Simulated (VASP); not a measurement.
# InWS4 (P4/mmm) in VASP: notebook

InWS4 is run at these levels: PBE; tasks: single point.

Everything below comes from runs of VASP 6.6.1. Logs are shortened: lines on timing, memory, paths and dates and some standing lists are left out, and cuts for length are marked.

### 1 The cell of the first run

The structure is tetragonal, space group P4/mmm (No. 123). Conventional cell: a = 4.181 Å, b = 4.181 Å, c = 8.116 Å, α = 90.00°, β = 90.00°, γ = 90.00°. In (site symmetry 4/mmm) has 4 S at 2.09 Å within 2.8 Å. W (site symmetry 4/mmm) has 4 S at 2.96 Å within 3.9 Å. Within 3.9 Å of S (site symmetry 4/mmm) lie 4 W at 2.96 Å. Within 2.8 Å of S (site symmetry mmm) lie 2 In at 2.09 Å and 2 S at 2.09 Å. Within 2.8 Å of S (site symmetry 4/mmm) lie 4 S at 2.09 Å.

The cell was generated, and may not be a known phase.

### 2 Single point, PBE

INCAR

```
SYSTEM = InWS4
PREC = Accurate
ENCUT = 500
EDIFF = 1E-6
ISMEAR = 0
SIGMA = 0.1
LREAL = .False.
LASPH = .True.
NELM = 120
ALGO = Normal
ISIF = 2
LWAVE = .False.
LCHARG = .True.
GGA = PE
LELF = .True.
LVHAR = .True.
NBANDS = 34
GGA_COMPAT = .False.
```

KPOINTS

```
Automatic mesh
0
Gamma
  4 4 2
  0 0 0
```

POSCAR

```
InWS4
1.0
    4.1806072800      0.0000000000      0.0000000000
    0.0000000000      4.1806072800      0.0000000000
    0.0000000000      0.0000000000      8.1156684300
In W S
1 1 4
Direct
    0.5000000000      0.5000000000      0.0000000000
    0.5000000000      0.5000000000      0.5000000000
    0.0000000000      0.0000000000      0.5000000000
    0.0000000000      0.5000000000      0.0000000000
    0.5000000000      0.0000000000      0.0000000000
    0.0000000000      0.0000000000      0.0000000000
```

Potentials or basis: VASP PAW PBE potentials, release 64 (In_d, W_sv, S).

The run is started by

```bash
$ cat potpaw_PBE.64/In_d/POTCAR potpaw_PBE.64/W_sv/POTCAR potpaw_PBE.64/S/POTCAR > POTCAR
$ mpirun -np 1 vasp_std > vasp.out
```

OUTCAR:

```text
SYSTEM = InWS4
   PREC = Accurate
   ENCUT = 500
   EDIFF = 1E-6
   ISMEAR = 0
   LREAL = .False.
   LASPH = .True.
   NELM = 120
   ISIF = 2
   GGA = PE

 ion  position               nearest neighbor table
   1  0.500  0.500  0.000-   4 2.09   5 2.09   5 2.09   4 2.09   6 2.96   6 2.96   6 2.96   6 2.96

   2  0.500  0.500  0.500-   3 2.96   3 2.96   3 2.96   3 2.96
   3  0.000  0.000  0.500-   2 2.96   2 2.96   2 2.96   2 2.96
   4  0.000  0.500  0.000-   1 2.09   6 2.09   6 2.09   1 2.09
   5  0.500  0.000  0.000-   1 2.09   6 2.09   1 2.09   6 2.09
   6  0.000  0.000  0.000-   4 2.09   5 2.09   4 2.09   5 2.09   1 2.96   1 2.96   1 2.96   1 2.96

  LATTYP: Found a simple tetragonal cell.
 ALAT       =     4.1806072800
 C/A-ratio  =     1.9412654398

  Lattice vectors:

 A1 = (   4.1806072800,   0.0000000000,   0.0000000000)
 A2 = (   0.0000000000,   4.1806072800,   0.0000000000)
 A3 = (   0.0000000000,   0.0000000000,   8.1156684300)

Analysis of symmetry for initial positions (statically):
=====================================================================
 Subroutine PRICEL returns:
 Original cell was already a primitive cell.

 Routine SETGRP: Setting up the symmetry group for a
 simple tetragonal supercell.

 Subroutine GETGRP returns: Found 16 space group operations
 (whereof 16 operations were pure point group operations)
 out of a pool of 16 trial point group operations.

The static configuration has the point symmetry D_4h.

Analysis of symmetry for dynamics (positions and initial velocities):
=====================================================================
 Subroutine PRICEL returns:
 Original cell was already a primitive cell.

 Routine SETGRP: Setting up the symmetry group for a
 simple tetragonal supercell.

 Subroutine GETGRP returns: Found 16 space group operations
 (whereof 16 operations were pure point group operations)
 out of a pool of 16 trial point group operations.

The dynamic configuration has the point symmetry D_4h.

 Subroutine INISYM returns: Found 16 space group operations
 (whereof 16 operations are pure point group operations),
 and found     1 'primitive' translations

----------------------------------------------------------------------------------------

                                     Primitive cell

  volume of cell :     141.8414

  direct lattice vectors                    reciprocal lattice vectors
     4.180607280  0.000000000  0.000000000     0.239199698  0.000000000  0.000000000
     0.000000000  4.180607280  0.000000000     0.000000000  0.239199698  0.000000000
     0.000000000  0.000000000  8.115668430     0.000000000  0.000000000  0.123218440

  length of vectors
     4.180607280  4.180607280  8.115668430     0.239199698  0.239199698  0.123218440

  position of ions in fractional coordinates (direct lattice)
     0.500000000  0.500000000  0.000000000
     0.500000000  0.500000000  0.500000000
     0.000000000  0.000000000  0.500000000
     0.000000000  0.500000000  0.000000000
     0.500000000  0.000000000  0.000000000
     0.000000000  0.000000000  0.000000000

  ion indices of the primitive-cell ions
   primitive index   ion index
                 1           1
                 2           2
                 3           3
                 4           4
                 5           5
                 6           6

----------------------------------------------------------------------------------------

 KPOINTS: Automatic mesh

Automatic generation of k-mesh.
 Grid dimensions read from file:
 generate k-points for:    4    4    2

 Generating k-lattice:

  Cartesian coordinates                     Fractional coordinates (reciprocal lattice)
     0.059799925  0.000000000  0.000000000     0.250000000  0.000000000  0.000000000
     0.000000000  0.059799925  0.000000000     0.000000000  0.250000000  0.000000000
     0.000000000  0.000000000  0.061609220     0.000000000  0.000000000  0.500000000

  Length of vectors
     0.059799925  0.059799925  0.061609220

  Shift w.r.t. Gamma in fractional coordinates (k-lattice)
     0.000000000  0.000000000  0.000000000

 Subroutine IBZKPT returns following result:
 ===========================================

 Found     12 irreducible k-points:

 Following reciprocal coordinates:
            Coordinates               Weight
  0.000000  0.000000  0.000000      1.000000
  0.250000  0.000000  0.000000      4.000000
  0.500000  0.000000  0.000000      2.000000
  0.250000  0.250000  0.000000      4.000000
  0.500000  0.250000  0.000000      4.000000
  0.500000  0.500000  0.000000      1.000000
  0.000000  0.000000  0.500000      1.000000
  0.250000  0.000000  0.500000      4.000000
  0.500000  0.000000  0.500000      2.000000
  0.250000  0.250000  0.500000      4.000000
  0.500000  0.250000  0.500000      4.000000
  0.500000  0.500000  0.500000      1.000000
   k-points           NKPTS =     12   k-points in BZ     NKDIM =     12   number of bands    NBANDS=     34
   number of dos      NEDOS =    301   number of ions     NIONS =      6
   total plane-waves  NPLWV =  54000
   dimension x,y,z NGX =    30 NGY =   30 NGZ =   60
   dimension x,y,z NGXF=    60 NGYF=   60 NGZF=  120
   ions per type =               1   1   4
   NGX,Y,Z   is equivalent  to a cutoff of  11.93, 11.93, 12.29 a.u.
   NGXF,Y,Z  is equivalent  to a cutoff of  23.86, 23.86, 24.58 a.u.
 SYSTEM =  InWS4
   PREC   = accura    normal or accurate (medium, high low for compatibility)
   ISTART =      0    job   : 0-new  1-cont  2-samecut
   ICHARG =      2    charge: 1-file 2-atom 10-const
   ISPIN  =      1    spin polarized calculation?
   LNONCOLLINEAR =      F non collinear calculations
   LSORBIT =      F    spin-orbit coupling
   LASPH  =      T    aspherical Exc in radial PAW
   ENCUT  =  500.0 eV  36.75 Ry    6.06 a.u.   7.62  7.62 14.80*2*pi/ulx,y,z
   NELM   =    120;   NELMIN=  2; NELMDL= -5     # of ELM steps
   EDIFF  = 0.1E-05   stopping-criterion for ELM
   LREAL  =      F    real-space projection
   EDIFFG = 0.1E-04   stopping-criterion for IOM
   NSW    =      0    number of steps for IOM
   IBRION =     -1    ionic relax: 0-MD 1-quasi-New 2-CG
   NFREE  =      0    steps in history (QN), initial steepest desc. (CG)
   ISIF   =      2    stress and relaxation
   ISYM   =      2    0-nonsym 1-usesym 2-fastsym
   POTIM  = 0.5000    time-step for ionic-motion
   TEBEG  =    0.0;   TEEND  =   0.0 temperature during run
   PSTRESS=    0.0 pullay stress
   NELECT =      51.0000    total number of electrons
   NUPDOWN=      -1.0000    fix difference up-down
   EMIN   =  10.00;   EMAX   =-10.00  energy-range for DOS
   EFERMI =   0.00;   METHOD = LEGACY
   ISMEAR =     0;   SIGMA  =   0.10  broadening in eV -4-tet -1-fermi 0-gaus
   EFERMI_NEDOS =   21; number of points for ismear=-14 and -15
   IALGO  =     38    algorithm
   IMIX   =      4    mixing-type and parameters
     AMIX     =   0.40;   BMIX     =  1.00
     AMIX_MAG =   1.60;   BMIX_MAG =  1.00
  volume/ion in A,a.u.               =      23.64       159.53
  Fermi-wavevector in a.u.,A,eV,Ry     =   1.164119  2.199865 18.438234  1.355172
  Thomas-Fermi vector in A             =   2.300660
   LORBIT       =      0    0 simple, 1 ext, 2 COOP (PROOUT), +10 PAW based schemes
   GGA     = PE    functional components
   LHFCALC =     F    Hartree Fock is set to
   AEXX    =    0.0000 exact exchange contribution
   IVDW    =     0    specifies the selected vdW correction
   LEPSILON=     F    determine dielectric tensor
   LRPA    =     F    only Hartree local field effects (RPA)
 non-spin polarized calculation
 Gauss-broadening in eV      SIGMA  =   0.10
  energy-cutoff  :      500.00
  volume of cell :      141.84
 maximum number of plane-waves:      3620
   NGX = 15   NGY = 15   NGZ = 29

 number of electron      51.0000004 magnetization

 Free energy of the ion-electron system (eV)
  ---------------------------------------------------
  ext. energy  EPLUGINS =         0.00000000
  ---------------------------------------------------
  free energy    TOTEN  =       -17.60326501 eV

  energy without entropy =      -17.55573958  energy(sigma->0) =      -17.57950229

 E-fermi :   5.0060     XC(G=0):  -9.2311

 val. band max:        5.0047407991   @ k =   0.0000   0.0000   0.0000
 cond. band min:       5.0093977846   @ k =   0.2500   0.2500   0.0000
 fundamental gap:      0.0046569855
 Fermi energy:         5.0059797223

 k-point     1 :       0.0000    0.0000    0.0000
  band No.  band energies     occupation
      1     -69.9383      2.00000
      2     -34.1446      2.00000
      3     -34.1446      2.00000
      4     -33.7555      2.00000
      5     -15.0449      2.00000
      6     -13.5241      2.00000
[... 26 lines left out ...]
     33       9.3653      0.00000
     34       9.6649      0.00000

 k-point     2 :       0.2500    0.0000    0.0000
  band No.  band energies     occupation
      1     -69.9383      2.00000
      2     -34.1480      2.00000
      3     -34.1442      2.00000
      4     -33.7553      2.00000
      5     -14.5599      2.00000
      6     -13.3888      2.00000
[... 26 lines left out ...]
     33       9.6045      0.00000
     34       9.6642      0.00000

 k-point     3 :       0.5000    0.0000    0.0000
  band No.  band energies     occupation
      1     -69.9383      2.00000
      2     -34.1514      2.00000
      3     -34.1439      2.00000
      4     -33.7550      2.00000
      5     -13.7341      2.00000
      6     -13.1926      2.00000
[... 26 lines left out ...]
     33       9.9673      0.00000
     34      10.3739      0.00000

 k-point     4 :       0.2500    0.2500    0.0000
  band No.  band energies     occupation
      1     -69.9383      2.00000
      2     -34.1476      2.00000
      3     -34.1475      2.00000
      4     -33.7550      2.00000
      5     -14.0650      2.00000
      6     -13.1897      2.00000
[... 26 lines left out ...]
     33       9.1224      0.00000
     34      10.2295      0.00000

 k-point     5 :       0.5000    0.2500    0.0000
  band No.  band energies     occupation
      1     -69.9382      2.00000
      2     -34.1509      2.00000
      3     -34.1472      2.00000
      4     -33.7548      2.00000
      5     -13.2135      2.00000
      6     -12.8931      2.00000
[... 26 lines left out ...]
     33      10.1596      0.00000
     34      10.3183      0.00000

 k-point     6 :       0.5000    0.5000    0.0000
  band No.  band energies     occupation
      1     -69.9382      2.00000
      2     -34.1505      2.00000
      3     -34.1505      2.00000
      4     -33.7546      2.00000
      5     -12.5172      2.00000
      6     -12.3800      2.00000
[... 26 lines left out ...]
     33      10.3413      0.00000
     34      10.3413      0.00000

 k-point     7 :       0.0000    0.0000    0.5000
  band No.  band energies     occupation
      1     -69.9384      2.00000
      2     -34.1446      2.00000
      3     -34.1446      2.00000
      4     -33.7555      2.00000
      5     -15.0448      2.00000
      6     -13.5241      2.00000
[... 26 lines left out ...]
     33       9.6159      0.00000
     34       9.6159      0.00000

 k-point     8 :       0.2500    0.0000    0.5000
  band No.  band energies     occupation
      1     -69.9383      2.00000
      2     -34.1480      2.00000
      3     -34.1442      2.00000
      4     -33.7553      2.00000
      5     -14.5598      2.00000
      6     -13.3888      2.00000
[... 26 lines left out ...]
     33       9.6042      0.00000
     34       9.8255      0.00000

 k-point     9 :       0.5000    0.0000    0.5000
  band No.  band energies     occupation
      1     -69.9383      2.00000
      2     -34.1514      2.00000
      3     -34.1439      2.00000
      4     -33.7550      2.00000
      5     -13.7341      2.00000
      6     -13.1925      2.00000
[... 26 lines left out ...]
     33       9.5302      0.00000
     34      10.3141      0.00000

 k-point    10 :       0.2500    0.2500    0.5000
  band No.  band energies     occupation
      1     -69.9383      2.00000
      2     -34.1476      2.00000
      3     -34.1475      2.00000
      4     -33.7550      2.00000
      5     -14.0650      2.00000
      6     -13.1897      2.00000
[... 26 lines left out ...]
     33       8.6944      0.00000
     34      10.1323      0.00000

 k-point    11 :       0.5000    0.2500    0.5000
  band No.  band energies     occupation
      1     -69.9382      2.00000
      2     -34.1509      2.00000
      3     -34.1472      2.00000
      4     -33.7548      2.00000
      5     -13.2135      2.00000
      6     -12.8930      2.00000
[... 26 lines left out ...]
     33       9.5497      0.00000
     34      10.6850      0.00000

 k-point    12 :       0.5000    0.5000    0.5000
  band No.  band energies     occupation
      1     -69.9382      2.00000
      2     -34.1505      2.00000
      3     -34.1505      2.00000
      4     -33.7546      2.00000
      5     -12.5171      2.00000
      6     -12.3800      2.00000
[... 26 lines left out ...]
     33       9.2651      0.00000
     34      10.3894      0.00000

------------------------ aborting loop because EDIFF is reached ----------------------------------------

  FORCE on cell =-STRESS in cart. coord.  units (eV):
  Direction    XX          YY          ZZ          XY          YZ          ZX
  --------------------------------------------------------------------------------------
  -------------------------------------------------------------------------------------
  Total       37.6491684     37.6491684     -2.5626086      0.0000000     -0.0000000     -0.0000000
  in kB      425.2682210    425.2682210    -28.9460843      0.0000000     -0.0000000     -0.0000000
  external PRESSURE =     273.8634526 kB  Pullay stress =       0.0000000 kB

 VOLUME and BASIS-vectors are now :
 -----------------------------------------------------------------------------
  energy-cutoff  :      500.00
  volume of cell :      141.84
      direct lattice vectors                 reciprocal lattice vectors
     4.180607280  0.000000000  0.000000000     0.239199698  0.000000000  0.000000000
     0.000000000  4.180607280  0.000000000     0.000000000  0.239199698  0.000000000
     0.000000000  0.000000000  8.115668430     0.000000000  0.000000000  0.123218440

 POSITION                                       TOTAL-FORCE (eV/Angst)
 -----------------------------------------------------------------------------------
      2.09030      2.09030      0.00000         0.000000      0.000000      0.000000
      2.09030      2.09030      4.05783         0.000000      0.000000      0.000000
      0.00000      0.00000      4.05783         0.000000      0.000000      0.000000
      0.00000      2.09030      0.00000         0.000000      0.000000      0.000000
      2.09030      0.00000      0.00000         0.000000      0.000000      0.000000
      0.00000      0.00000      0.00000         0.000000      0.000000      0.000000
 -----------------------------------------------------------------------------------
    total drift:                                0.000000      0.000000      0.000000

  FREE ENERGIE OF THE ION-ELECTRON SYSTEM (eV)
  ---------------------------------------------------
  free  energy   TOTEN  =       -17.6032650101 eV

  energy  without entropy=      -17.5557395775  energy(sigma->0) =      -17.57950229
```

Wall time 68 s (1 thread of Intel Xeon 8481C, shared host); peak memory 0.25 GiB.

Results:

| Property | Result |
| --- | --- |
| Free energy | -17.6033 eV |
| Pressure | 27.4 GPa |
| Band gap on the k mesh | zero (an odd number of electrons rules out a gap without spin polarisation) |

Levels at points of the mesh, in eV from the Fermi level:
```csv
k point,band 21,band 22,band 23,band 24,band 25,band 26,band 27,band 28,band 29,band 30
"(0.00, 0.00, 0.00)",-2.32,-2.26,-1.35,-1.05,-0.48,-0.02,0.00,0.08,0.08,1.48
"(0.50, 0.00, 0.00)",-2.40,-1.54,-1.09,-0.24,-0.16,0.14,0.19,0.75,2.20,2.51
"(0.50, 0.50, 0.00)",-1.63,-1.30,-1.30,-0.36,-0.36,-0.28,-0.13,0.15,0.36,0.41
"(0.00, 0.00, 0.50)",-2.32,-2.32,-1.33,-0.91,-0.48,0.00,0.09,0.09,0.44,0.97
"(0.50, 0.00, 0.50)",-2.57,-1.54,-1.06,-0.23,-0.21,0.14,0.19,0.70,2.51,2.64
"(0.50, 0.50, 0.50)",-1.81,-1.31,-1.31,-1.14,-0.45,-0.45,0.12,0.36,0.41,0.62
```

Caveat: the k points lie up to 0.39 Å⁻¹ apart, too coarse for converged energies and pressures of a metal; spin-orbit coupling is left out, which moves the levels of the heavy elements; an odd number of electrons without spin polarisation forces a metal; a magnetic or distorted state may lie lower.

### 3 Single point, PBE, collinear spin

This run uses another cell than the first one, of 22.88 Å³/atom.

INCAR

```
PREC = Accurate ; ENCUT = 520
EDIFF = 1E-6 ; ISMEAR = 0
SIGMA = 0.1 ; LREAL = F
LASPH = T ; NELM = 150
ALGO = Normal ; ISIF = 2
LWAVE = F ; LCHARG = F
ISPIN = 2 ; MAGMOM = 0.01 3.07 -0.3 0.06 0.06 0.04
LORBIT = 11 ; LMAXMIX = 4
GGA = PE ; NBANDS = 38
```

KPOINTS

```
regular mesh
0
Gamma
  4 4 2
```

Changes to POSCAR since step 2:

```diff
@@ -2,5 +2,5 @@
 1.0
-    4.1806072800      0.0000000000      0.0000000000
-    0.0000000000      4.1806072800      0.0000000000
-    0.0000000000      0.0000000000      8.1156684300
+    4.9140215336      0.0000000000      0.0000000000
+    0.0000000000      4.9140215336      0.0000000000
+    0.0000000000      0.0000000000      5.6842291662
 In W S
```

Potentials or basis: VASP PAW PBE potentials, release 64 (In_d, W_sv, S).

The run is started by

```bash
$ cat potpaw_PBE.64/In_d/POTCAR potpaw_PBE.64/W_sv/POTCAR potpaw_PBE.64/S/POTCAR > POTCAR
$ mpirun -np 1 vasp_std > vasp.out
```

It took 6.2 min on 1 thread of AMD EPYC 7R43 (Zen 3), shared host; peak memory 0.32 GiB.

It converged, with:

```yaml
Free_energy: -24.6514 eV
Pressure: 0.0 GPa
Net_moment: 3.78 μB per cell
Site_moments: In +0.01; W +2.94; S -0.21, +0.05, +0.03 (each value once) μB
Valence_electrons_inside_the_program's_atomic_spheres: In 11.60; W 11.63; S 3.51, 3.65, 3.49 (each value once)
```

Levels at points of the mesh, in eV from the Fermi level:
Spin up:
| k point | band 24 | band 25 | band 26 | band 27 | band 28 | band 29 | band 30 | band 31 | band 32 | band 33 |
| --- | --- | --- | --- | --- | --- | --- | --- | --- | --- | --- |
| (0.00, 0.00, 0.00) | -0.99 | -0.98 | -0.85 | -0.85 | -0.49 | 1.95 | 2.58 | 3.35 | 4.44 | 4.44 |
| (0.50, 0.00, 0.00) | -0.80 | -0.48 | -0.05 | 0.03 | 1.03 | 1.74 | 1.78 | 2.26 | 2.96 | 4.57 |
| (0.50, 0.50, 0.00) | -0.90 | -0.52 | -0.26 | -0.26 | -0.11 | -0.04 | -0.04 | 0.05 | 2.12 | 3.80 |
| (0.00, 0.00, 0.50) | -0.98 | -0.97 | -0.48 | -0.48 | -0.47 | -0.27 | 0.99 | 4.49 | 4.49 | 4.61 |
| (0.50, 0.00, 0.50) | -0.95 | -0.78 | -0.47 | -0.33 | -0.18 | 0.99 | 1.53 | 2.53 | 4.11 | 4.39 |
| (0.50, 0.50, 0.50) | -0.99 | -0.99 | -0.54 | -0.54 | -0.52 | -0.46 | -0.46 | -0.34 | 3.63 | 4.73 |
Spin down:
```
           k point  band 20  band 21  band 22  band 23  band 24  band 25  band 26  band 27
(0.00, 0.00, 0.00)    -1.67    -1.65    -1.32    -1.32     0.85     1.48     1.48     1.52
(0.50, 0.00, 0.00)    -1.68    -1.66    -1.58    -1.37     1.01     1.60     1.81     2.20
(0.50, 0.50, 0.00)    -1.99    -1.31    -1.31    -0.97    -0.71     0.56     0.94     1.58
(0.00, 0.00, 0.50)    -1.90    -1.57    -1.57    -1.42    -1.04     0.45     1.59     1.92
(0.50, 0.00, 0.50)    -1.72    -1.63    -1.42    -1.14    -0.66    -0.36     1.70     1.96
(0.50, 0.50, 0.50)    -1.55    -1.55    -1.21    -0.95    -0.73    -0.73    -0.46     1.21
```

Caveat: the k points lie up to 0.55 Å⁻¹ apart; spin-orbit coupling is left out, which moves the levels of the heavy elements.

(Continued in part 2 of 2.)

The gap in the log of VASP goes by the Fermi energy; the results here count the filled bands.